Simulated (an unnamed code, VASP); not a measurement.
**Two plane-wave programs on Nb2SbN**

The input INCAR:

```
ALGO = Normal
EDIFF = 1E-6
ENCUT = 600
GGA = PE
GGA_COMPAT = False
ISIF = 2
ISMEAR = 0
LASPH = True
LCHARG = False
LREAL = False
LWAVE = False
NBANDS = 26
NELM = 120
PREC = Accurate
SIGMA = 0.1
```

The input KPOINTS:

```
k-points
0
Gamma
  6 6 4
```

The input POSCAR:

```
Nb2SbN
1.0
    3.8210564400      0.0000000000      0.0000000000
   -1.9105282200      3.3091319500      0.0000000000
    0.0000000000      0.0000000000      5.2235536800
Nb Sb N
2 1 1
Direct
    0.3333333300      0.6666666700      0.2343760000
    0.6666666700      0.3333333300      0.7656240000
    0.0000000000      0.0000000000      0.0000000000
    0.0000000000      0.0000000000      0.5000000000
```

Input for the unnamed code:

```yaml
crystal:
  lattice:
    - [3.82105644, 0.0, 0.0]
    - [-1.91052822, 3.30913195, 0.0]
    - [0.0, 0.0, 5.22355368]
  atoms:
    - { symbol: Nb, position: [0.33333333, 0.66666667, 0.234376] }
    - { symbol: Nb, position: [0.66666667, 0.33333333, 0.765624] }
    - { symbol: Sb, position: [0.0, 0.0, 0.0] }
    - { symbol: "N", position: [0.0, 0.0, 0.5] }
basis:
  ecutwfc: 420
kpoints:
  mp_grid: { grid: [6, 6, 4] }
hamiltonian:
  xc: pbe
scf:
  occupations: { method: gaussian, width: 0.1 }
  lower_state_search: "off"
output:
  forces: true
  stress: true
  eigenvalues: true
```

Change from the starting cell: species swapped into the MnNiSb2 type (P-3m1, No. 164).

Alike in both runs: task single point; functional PBE; k mesh 6 × 6 × 4; occupations gaussian, width 0.1 eV; no spin polarisation.

|  | VASP | unnamed code |
| --- | --- | --- |
| version | VASP 6.6.1 | unnamed code |
| potentials or method | VASP PAW PBE potentials, release 64 (Nb_sv, Sb, N) | scalar-relativistic, plane waves, PAW |
| plane-wave cutoff (eV) | 600 | 420 |
| valence electrons in the cell | 36 | 46 |

```tsv
	VASP	unnamed code	unnamed code less VASP
gap on the k mesh at the Fermi level (eV)	none	none	-
pressure (GPa)	18.7	19.1	+0.45
traceless stress, the component that is largest in VASP (GPa)	-4.04	-3.80	+0.239
rms of the force components (eV/Å)	2.238	2.251	+0.0130
```

Atom by atom the forces differ by 0.013 eV/Å (rms over components). A gap of «none» marks a metal or a gap that the smearing closes. With one functional, cell and mesh, what is left measures potentials, basis and numerics. VASP's potentials hold 36 valence electrons a cell and the unnamed code's 46, so a difference there can come from the potentials and not from the codes.

Neither program's run includes spin-orbit coupling.

Cost of the runs:

- unnamed code: 2.3 s of wall time on 1 thread of an Arm Neoverse V2, started by `dft run input.yaml --threads 1 --pin off --max-ram 2048MiB --backend cpu --events-out ev --progress --plain --runs-dir out`.

Each time is that of a single run on a host shared with other jobs, which can slow it. A run may also have computed things that aren't shown. The unnamed code was a development build.
